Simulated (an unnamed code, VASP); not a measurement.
Two plane-wave programs on MgS

```xyz
2
Lattice="0.0000 2.5950 2.5950 2.5950 0.0000 2.5950 2.5950 2.5950 0.0000" Properties=species:S:1:pos:R:3 pbc="T T T"
Mg    0.0000    0.0000    0.0000
S     2.5950    2.5950    2.5950
```

Alike in both runs: task single point; functional LDA; k mesh 6 × 6 × 6; occupations gaussian, width 0.1 eV; no spin polarisation.

|  | VASP | unnamed code |
| --- | --- | --- |
| version | VASP 6.6.1 | unnamed code |
| potentials or method | VASP PAW LDA potentials, release 64 (Mg, S), cutoff 600 eV | scalar-relativistic, plane waves, PAW |
| valence electrons in the cell | 8 | 16 |

The unnamed code gave:

| Property | Result |
| --- | --- |
| gap on the k mesh at the Fermi level (eV) | 2.57 |
| least direct gap on the mesh (eV) | 3.54 |
| pressure (GPa) | -2.7 |

What did VASP give for the same quantities?

gap on the k mesh at the Fermi level (eV): 2.57; least direct gap on the mesh (eV): 3.55; pressure (GPa): -3.3.

LDA's correlation is that of Perdew and Zunger in VASP and of Perdew and Wang (1992) in the unnamed code. VASP's potentials hold 8 valence electrons a cell and the unnamed code's 16, so a difference there can come from the potentials and not from the codes.

Cost of the runs:

- unnamed code: 0.31 s of wall time on 4 threads of an Intel Xeon Platinum 8488C (Sapphire Rapids), started by `dft run input.yaml --threads 4 --pin off --max-ram 10240MiB --backend cpu --events-out ev --progress --plain --runs-dir out`.

Each time is that of a single run on a host shared with other jobs, which can slow it. A run may also have computed things that aren't shown. The unnamed code was a development build.
